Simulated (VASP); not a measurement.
# Al13Si3C3N13 (P1) in VASP: single point with PBEsol

Aim: the single point of Al13Si3C3N13 with PBEsol.

Everything below comes from runs of VASP 6.6.1. Logs are shortened: lines on timing, memory, paths and dates and some standing lists are left out, and cuts for length are marked.

### 1 The cell of the first run

The typed cell holds 96 atoms: a = 9.320 Å, b = 10.762 Å, c = 9.991 Å, α = 90.00°, β = 90.00°, γ = 90.00°.

### 2 Single point, PBEsol

The input, INCAR:

```
PREC = Accurate
ENCUT = 600
EDIFF = 1E-6
ISMEAR = -1
SIGMA = 0.05
LREAL = Auto
LASPH = True
NELM = 120
ALGO = Normal
ISIF = 2
LWAVE = False
LCHARG = False
GGA = PS
ISYM = 0
NBANDS = 246
GGA_COMPAT = False
```

The input, KPOINTS:

```
Automatic mesh
0
Gamma
  1 1 1
  0.25 0.25 0.25
```

The input, POSCAR:

```
Al13Si3C3N13
1.0
    9.3199030000      0.0000000000      0.0000000000
    0.0000000000     10.7616960000      0.0000000000
    0.0000000000      0.0000000000      9.9913930000
Al Si N C
39 9 39 9
Direct
    0.1687320000      0.0842870000      0.2474260000
    0.1707300000      0.0846830000      0.7457270000
    0.0038200000      0.3358890000      0.2521250000
    0.0020260000      0.3327060000      0.7482380000
    0.5018970000      0.0846020000      0.2482530000
    0.3333000000      0.3327000000      0.2479660000
    0.1670490000      0.5815110000      0.2491900000
    0.1661980000      0.5845870000      0.7445450000
    0.0031030000      0.8339680000      0.2502620000
    0.0025390000      0.8303400000      0.7507080000
    0.8339120000      0.0827680000      0.2519410000
    0.8308590000      0.0822230000      0.7484190000
    0.6715680000      0.3320550000      0.2477420000
    0.6659210000      0.3321480000      0.7509040000
    0.4981300000      0.5808790000      0.2491530000
    0.5043870000      0.5839660000      0.7480770000
    0.3319020000      0.8317290000      0.2469590000
    0.3340130000      0.8306340000      0.7492620000
    0.8339100000      0.5858520000      0.2487800000
    0.6684780000      0.8364110000      0.2512430000
    0.6685340000      0.8337520000      0.7510160000
    0.0011250000      0.1681650000      0.5005840000
    0.9948640000      0.1662660000      0.9992760000
    0.3325860000      0.1644800000      0.5014870000
    0.3337310000      0.1685530000      0.9999680000
    0.1685710000      0.4154890000      0.5010430000
    0.1664590000      0.4163410000      0.0007470000
    0.9993710000      0.6651330000      0.4972180000
    0.9987530000      0.6682000000      0.9995030000
    0.6657840000      0.1656770000      0.0004530000
    0.5008530000      0.4151170000      0.4948830000
    0.3338840000      0.6646360000      0.4959440000
    0.3334940000      0.6650190000      0.9920430000
    0.1676500000      0.9216770000      0.5027420000
    0.1645390000      0.9156890000      0.9968090000
    0.8354880000      0.4168710000      0.9985400000
    0.5008640000      0.9132010000      0.4986430000
    0.5017490000      0.9178650000      0.9962000000
    0.8343850000      0.9163310000      0.4976000000
    0.4997950000      0.0815140000      0.7480050000
    0.3314550000      0.3360260000      0.7536260000
    0.8312600000      0.5820310000      0.7497260000
    0.6671330000      0.1672540000      0.4982420000
    0.5024540000      0.4152020000      0.0028800000
    0.8279710000      0.4183300000      0.4974860000
    0.6665360000      0.6650750000      0.4998340000
    0.6701370000      0.6672400000      0.9987930000
    0.8341680000      0.9172400000      0.0003470000
    0.9984710000      0.1675380000      0.1866950000
    0.9987070000      0.1667460000      0.6867840000
    0.3315050000      0.1673520000      0.6888100000
    0.1656290000      0.4197310000      0.6948970000
    0.0021520000      0.6654130000      0.1870600000
    0.9980970000      0.6680220000      0.6868930000
    0.6675680000      0.1675310000      0.6910370000
    0.4984680000      0.4160960000      0.1906480000
    0.4966670000      0.4177060000      0.6912070000
    0.3314070000      0.6644590000      0.1887890000
    0.3359590000      0.6694740000      0.6882390000
    0.1667060000      0.9163380000      0.1914400000
    0.1678660000      0.9141110000      0.6871270000
    0.8321970000      0.4138130000      0.1891310000
    0.6678880000      0.6673140000      0.1922040000
    0.6670330000      0.6666160000      0.6868990000
    0.5015320000      0.9152330000      0.6878160000
    0.8345140000      0.9167260000      0.6891070000
    0.1611510000      0.0840510000      0.4400630000
    0.9984410000      0.3350030000      0.4385940000
    0.0013950000      0.3331520000      0.9372160000
    0.5002920000      0.0834820000      0.4388950000
    0.5044080000      0.0841060000      0.9371700000
    0.3351620000      0.3310460000      0.4360940000
    0.3334270000      0.3307100000      0.9396850000
    0.1655850000      0.5793100000      0.4362930000
    0.1653660000      0.5859940000      0.9388600000
    0.9985000000      0.8325610000      0.4405710000
    0.0018660000      0.8376570000      0.9366650000
    0.8325010000      0.0824650000      0.4417920000
    0.8300850000      0.0830490000      0.9395600000
    0.6672690000      0.3349550000      0.4371170000
    0.5037960000      0.5870390000      0.4387450000
    0.5027320000      0.5798230000      0.9376130000
    0.3381980000      0.8328270000      0.9393910000
    0.8357190000      0.5796850000      0.4404790000
    0.8344690000      0.5832710000      0.9399790000
    0.6643340000      0.8329880000      0.4349920000
    0.6678010000      0.8331070000      0.9410880000
    0.3315310000      0.1679530000      0.1850370000
    0.1663630000      0.4165560000      0.1884010000
    0.6643140000      0.1661690000      0.1888900000
    0.8329400000      0.4116880000      0.6887490000
    0.5007480000      0.9165520000      0.1877850000
    0.8299320000      0.9176270000      0.1944850000
    0.1667970000      0.0821540000      0.9437930000
    0.6684320000      0.3336590000      0.9393160000
    0.3302710000      0.8325860000      0.4412230000
```

Potentials or basis: VASP PAW PBE potentials, release 64 (Al, Si, N, C).

On the command line:

```console
cat potpaw_PBE.64/Al/POTCAR potpaw_PBE.64/Si/POTCAR potpaw_PBE.64/N/POTCAR potpaw_PBE.64/C/POTCAR > POTCAR
mpirun -np 1 vasp_std > vasp.out
```

OUTCAR:

```text
PREC = Accurate
   ENCUT = 600
   EDIFF = 1E-6
   ISMEAR = -1
   LREAL = Auto
   LASPH = True
   NELM = 120
   ISIF = 2
   GGA = PS
   ISYM = 0

 ion  position               nearest neighbor table
   1  0.169  0.084  0.247-  88 1.87  60 1.89  49 1.92  67 1.93  25 3.05   6 3.08  24 3.09  23 3.09
                            35 3.09  34 3.09   9 3.10   5 3.11  22 3.11   3 3.11  17 3.11  11 3.12
   2  0.171  0.085  0.746-  51 1.83  50 1.92  61 1.93  94 1.98  24 2.99  34 3.00  22 3.05  40 3.07
                            41 3.09  25 3.09   4 3.10  35 3.10  18 3.13  23 3.14  10 3.15  12 3.17
   3  0.004  0.336  0.252-  89 1.86  68 1.86  62 1.91  49 1.93  26 3.05   7 3.05  27 3.06  22 3.07
                             6 3.07  45 3.08  13 3.10  36 3.10   1 3.11  23 3.12  19 3.12  11 3.15
   4  0.002  0.333  0.748-  52 1.87  91 1.89  69 1.89  50 1.89  22 3.04  26 3.05  41 3.07  36 3.08
                            23 3.08  27 3.09   2 3.10   8 3.11  42 3.12  45 3.12  12 3.13  14 3.13
   5  0.502  0.085  0.248-  90 1.85  70 1.90  92 1.91  88 1.93  30 3.04  43 3.07  25 3.07  20 3.09
                            38 3.09  11 3.09  13 3.10   6 3.10  24 3.10   1 3.11  37 3.11  17 3.15
   6  0.333  0.333  0.248-  56 1.87  72 1.88  88 1.88  89 1.89  25 3.04  44 3.04  31 3.05  27 3.05
                             3 3.07  15 3.08   1 3.08  26 3.09   7 3.09   5 3.10  24 3.11  13 3.15
   7  0.167  0.582  0.249-  74 1.87  58 1.87  89 1.88  53 1.89  32 3.05   3 3.05  27 3.05  28 3.06
                            15 3.09  26 3.09  29 3.09   6 3.09  17 3.10  19 3.11   9 3.12  33 3.13
   8  0.166  0.585  0.745-  52 1.84  54 1.90  59 1.91  75 1.94  26 3.04  28 3.05  33 3.05  10 3.05
                            32 3.06  18 3.08  41 3.09   4 3.11  29 3.12  42 3.12  27 3.14  16 3.15
   9  0.003  0.834  0.250-  60 1.86  76 1.90  53 1.92  93 1.93  39 3.06  28 3.06  17 3.06  35 3.07
[... 47 lines left out ...]
  33  0.333  0.665  0.992-  75 1.86  83 1.88  82 1.90  58 1.97  18 3.01  16 3.04   8 3.05  27 3.10
                            17 3.12  44 3.12  29 3.12  35 3.12  15 3.13   7 3.13  47 3.14  38 3.14
  34  0.168  0.922  0.503-  61 1.84  67 1.86  96 1.90  76 1.95   2 3.00  24 3.03  18 3.07  22 3.07
                            10 3.08   1 3.09   9 3.10  39 3.11  37 3.11  17 3.13  32 3.17  28 3.18
  35  0.165  0.916  0.997-  77 1.83  94 1.87  83 1.93  60 1.94  10 3.03   9 3.07  18 3.07  29 3.08
                            48 3.08  17 3.08   1 3.09   2 3.10  33 3.12  23 3.13  38 3.14  25 3.15
  36  0.835  0.417  0.999-  85 1.88  95 1.89  69 1.89  62 1.90  42 3.06  13 3.06  14 3.07  23 3.08
                             4 3.08  27 3.08  19 3.09  29 3.10  47 3.10  44 3.10   3 3.10  30 3.13
  37  0.501  0.913  0.499-  86 1.86  65 1.89  96 1.90  70 1.93  20 3.04  18 3.08  40 3.08  46 3.08
                            21 3.09  17 3.09  32 3.09  34 3.11   5 3.11  39 3.11  24 3.13  43 3.14
  38  0.502  0.918  0.996-  83 1.87  87 1.88  71 1.88  92 1.91  21 3.04  40 3.04  18 3.07  30 3.07
                             5 3.09  48 3.10  17 3.11  20 3.11  25 3.12  47 3.12  33 3.14  35 3.14
  39  0.834  0.916  0.498-  76 1.86  78 1.87  66 1.91  86 1.93  20 3.03  11 3.04   9 3.06  12 3.08
                            21 3.10  34 3.11  37 3.11  28 3.11  10 3.12  43 3.12  46 3.12  22 3.12
  40  0.500  0.082  0.748-  65 1.89  71 1.89  55 1.90  51 1.91  38 3.04  24 3.05   2 3.07  37 3.08
                            43 3.08  12 3.09  30 3.09  21 3.10  25 3.10  14 3.11  18 3.11
  41  0.331  0.336  0.754-  73 1.86  57 1.88  52 1.88  51 1.93  27 3.03  25 3.05  26 3.07   4 3.07
                            44 3.08   8 3.09   2 3.09  14 3.12  16 3.12  24 3.12  31 3.15
  42  0.831  0.582  0.750-  64 1.89  85 1.90  54 1.92  91 1.93  16 3.05  47 3.05  36 3.06  46 3.06
                            45 3.08  29 3.09  14 3.10  28 3.10  21 3.10  10 3.11   4 3.12   8 3.12
  43  0.667  0.167  0.498-  78 1.88  70 1.89  80 1.91  55 1.93  11 3.05   5 3.07  13 3.07  12 3.07
                            40 3.08  31 3.09  14 3.09  45 3.09  22 3.11  39 3.12  24 3.12  37 3.14
  44  0.502  0.415  0.003-  56 1.88  82 1.89  95 1.89  73 1.93  15 3.04   6 3.04  13 3.04  14 3.08
                            41 3.08  25 3.09  30 3.09  36 3.10  33 3.12  16 3.13  47 3.13  27 3.13
  45  0.828  0.418  0.497-  84 1.83  80 1.85  91 1.91  68 1.92  13 3.04  31 3.05  46 3.05  19 3.07
                            42 3.08   3 3.08  43 3.09  14 3.09  28 3.10   4 3.12  22 3.14  26 3.17
  46  0.667  0.665  0.500-  81 1.84  64 1.87  84 1.92  86 1.92  16 3.03  45 3.05  42 3.06  19 3.07
                            37 3.08  15 3.09  20 3.09  21 3.10  32 3.10  31 3.10  28 3.10  39 3.12
  47  0.670  0.667  0.999-  85 1.87  87 1.88  82 1.92  63 1.93  42 3.05  19 3.06  21 3.06  29 3.06
                            16 3.08  48 3.09  36 3.10  20 3.11  15 3.11  38 3.12  44 3.13  33 3.14
  48  0.834  0.917  0.000-  79 1.89  87 1.89  77 1.89  93 1.94  21 3.07  23 3.07  20 3.07  35 3.08
                            12 3.08  11 3.08   9 3.08  29 3.09  10 3.09  47 3.09  38 3.10  30 3.10
[... 323 lines left out ...]
   PSTRESS=    0.0 pullay stress
   NELECT =     384.0000    total number of electrons
   NUPDOWN=      -1.0000    fix difference up-down
   EMIN   =  10.00;   EMAX   =-10.00  energy-range for DOS
   EFERMI =   0.00;   METHOD = LEGACY
   ISMEAR =    -1;   SIGMA  =   0.05  broadening in eV -4-tet -1-fermi 0-gaus
   EFERMI_NEDOS =   21; number of points for ismear=-14 and -15
   IALGO  =     38    algorithm
   IMIX   =      4    mixing-type and parameters
     AMIX     =   0.40;   BMIX     =  1.00
     AMIX_MAG =   1.60;   BMIX_MAG =  1.00
  volume/ion in A,a.u.               =      10.44        70.44
  Fermi-wavevector in a.u.,A,eV,Ry     =   1.189084  2.247043 19.237559  1.413921
  Thomas-Fermi vector in A             =   2.325199
   LORBIT       =      0    0 simple, 1 ext, 2 COOP (PROOUT), +10 PAW based schemes
   GGA     = PS    functional components
   LHFCALC =     F    Hartree Fock is set to
   AEXX    =    0.0000 exact exchange contribution
   IVDW    =     0    specifies the selected vdW correction
   LEPSILON=     F    determine dielectric tensor
   LRPA    =     F    only Hartree local field effects (RPA)
 non-spin polarized calculation
  energy-cutoff  :      600.00
  volume of cell :     1002.12
 maximum number of plane-waves:     33444
 NGX is ok and might be reduce to    80

 number of electron     383.9999995 magnetization

 Free energy of the ion-electron system (eV)
  ---------------------------------------------------
  ext. energy  EPLUGINS =         0.00000000
  ---------------------------------------------------
  free energy    TOTEN  =      -728.46281037 eV

  energy without entropy =     -728.45463845  energy(sigma->0) =     -728.45872441

 E-fermi :   9.4228     XC(G=0): -11.1991

 val. band max:        9.1981882359   @ k =  -0.2500  -0.2500   0.2500
 cond. band min:       9.6679770772   @ k =  -0.2500  -0.2500   0.2500
 fundamental gap:      0.4697888413
 Fermi energy:         9.4228089612

 k-point     1 :       0.2500    0.2500    0.2500
  band No.  band energies     occupation
      1     -10.7782      2.00000
      2     -10.1588      2.00000
      3     -10.0203      2.00000
      4      -9.7120      2.00000
      5      -9.5223      2.00000
      6      -9.3332      2.00000
[... 817 lines left out ...]
    203      10.7278      0.00000
    204      10.8288      0.00000
 [bands above 204 left out]

------------------------ aborting loop because EDIFF is reached ----------------------------------------

  FORCE on cell =-STRESS in cart. coord.  units (eV):
  Direction    XX          YY          ZZ          XY          YZ          ZX
  --------------------------------------------------------------------------------------
  -------------------------------------------------------------------------------------
  Total       14.9234664     12.5215212     10.6228095      4.6867766     -0.3666155     -1.3166100
  in kB       23.8595441     20.0193292     16.9836809      7.4931890     -0.5861425     -2.1049878
  external PRESSURE =      20.2875181 kB  Pullay stress =       0.0000000 kB

 VOLUME and BASIS-vectors are now :
 -----------------------------------------------------------------------------
  energy-cutoff  :      600.00
  volume of cell :     1002.12
      direct lattice vectors                 reciprocal lattice vectors
     9.319903000  0.000000000  0.000000000     0.107297254  0.000000000  0.000000000
     0.000000000 10.761696000  0.000000000     0.000000000  0.092922157  0.000000000
     0.000000000  0.000000000  9.991393000     0.000000000  0.000000000  0.100086144

 POSITION                                       TOTAL-FORCE (eV/Angst)
 -----------------------------------------------------------------------------------
      1.57257      0.90707      2.47213        -0.323772     -0.011100     -1.383875
      1.59119      0.91133      7.45085        -2.383309     -1.659153      2.549077
      0.03560      3.61474      2.51908        -0.143763     -1.380246     -2.092196
      0.01888      3.58048      7.47594         0.049200     -1.534410      1.511457
      4.67763      0.91046      2.48039        -1.163200     -0.329429     -1.379449
      3.10632      3.58042      2.47753        -1.093109     -1.209758     -0.782333
[... 88 lines left out ...]
      6.22972      3.59074      9.38508        -2.582502      1.800260      0.224859
      3.07809      8.96004      4.40843         0.475742     -0.253916      0.769603
 -----------------------------------------------------------------------------------
    total drift:                               -0.017142      0.011815     -0.008255

  FREE ENERGIE OF THE ION-ELECTRON SYSTEM (eV)
  ---------------------------------------------------
  free  energy   TOTEN  =      -728.4628103725 eV

  energy  without entropy=     -728.4546384476  energy(sigma->0) =     -728.45872441
```

It took 70 min on 1 thread of Oxide Virtual Turin-like, shared host; peak memory 1.6 GiB.

What came out:

* Free energy: -728.4628 eV
* Pressure: 2.0 GPa
* Largest force: 5.013 eV/Å
* Band gap on the k mesh: 0.47 eV

Forces in eV/Å, atoms in the order of the input:
```
Al  -0.324 -0.011 -1.384
Al  -2.383 -1.659  2.549
Al  -0.144 -1.380 -2.092
Al   0.049 -1.534  1.511
Al  -1.163 -0.329 -1.379
Al  -1.093 -1.210 -0.782
Al   0.247 -0.289 -1.075
Al   0.794  0.825  1.319
Al   0.308  0.423 -0.467
Al   0.416  2.149 -0.766
Al  -0.256  1.641 -1.702
Al   1.981 -0.156  0.718
Al  -0.562 -1.431 -2.321
Al  -0.716  0.351  1.068
Al  -1.063  1.136 -1.304
Al  -2.100 -0.456 -0.167
Al   0.483  0.879  0.000
Al  -1.052  1.012 -0.225
Al   1.218 -1.105 -1.629
Al  -2.017  0.648 -1.613
Al   0.485  1.353 -0.573
Al  -0.157 -0.410 -0.452
Al   1.622  0.023  0.937
Al  -0.401 -0.014 -2.945
Al  -0.685 -2.096  1.279
Al   0.276  0.106 -1.698
Al  -1.072 -0.124  1.005
Al   1.971  1.444 -0.693
Al   1.672  0.583  1.201
Al   0.132  0.114  1.746
Al  -1.548 -0.047  0.386
Al  -1.297  1.829 -0.123
Al  -0.799  1.215  2.201
Al   0.094 -1.411 -1.142
Al   1.688  1.310  1.855
Al   0.650 -1.898  1.149
Al  -1.683  0.116 -1.750
Al  -1.569  0.663  2.712
Al   0.431 -0.480 -0.360
Si   0.116 -0.373  1.805
Si   0.287  0.192  0.108
Si   1.348 -1.133 -0.444
Si  -0.355 -1.738 -1.911
Si   1.274 -1.893  0.822
Si   1.973 -1.433  0.686
Si  -0.582  1.617 -1.499
Si  -0.615  0.278  2.260
Si   1.016  1.460  2.811
N   -0.535  0.165  1.680
N   -0.158  0.324 -0.239
N    2.982  1.883  0.627
N    2.509 -1.823 -0.403
N   -1.002  0.274  0.422
N   -2.271 -1.743  1.040
N   -2.337 -1.160 -2.485
N    1.040  1.561 -1.663
N   -1.621 -1.093 -0.489
N    0.755 -0.666 -0.824
N    0.591 -2.083  0.617
N   -0.803 -1.023 -0.574
N   -0.322  0.136  0.966
N    0.287  2.394  0.867
N   -0.019 -1.339 -2.686
N    1.680 -0.618 -0.737
N    0.782  2.327  1.494
N   -0.691 -0.692  0.177
N    0.292  0.887  1.114
N   -2.372  1.159  1.935
N   -0.469  0.903 -0.840
N    2.499  1.463  3.478
N   -0.266 -0.400 -4.695
N    0.468  0.731  2.569
N    1.891  3.010 -3.053
N   -0.363  0.021  2.149
N   -0.251 -0.152 -1.770
N   -0.622 -0.547  0.859
N   -3.114 -1.346  0.016
N   -1.800  1.625  2.129
N   -0.501 -2.810 -1.371
N    1.539 -0.321  2.129
N    2.805 -0.824  1.275
N    1.983  0.333  0.858
N   -0.180 -1.252 -1.522
N   -2.899 -0.158  0.913
N   -2.187  2.213 -1.942
N    1.535 -3.412  3.337
N    1.903 -2.595 -1.026
C    1.009  0.366  1.713
C    0.296  0.836  0.350
C    1.510  0.946  1.290
C   -0.368  3.888 -2.312
C    0.172 -1.114 -0.271
C    2.083 -1.276 -3.232
C   -0.250  0.697 -2.494
C   -2.583  1.800  0.225
C    0.476 -0.254  0.770
```

Caveat: semilocal functionals underestimate gaps, and a narrow one can read as zero; the PAW data sets were made with another functional, which shifts forces and pressure a little; a shifted mesh leaves out Γ, where band edges can lie.
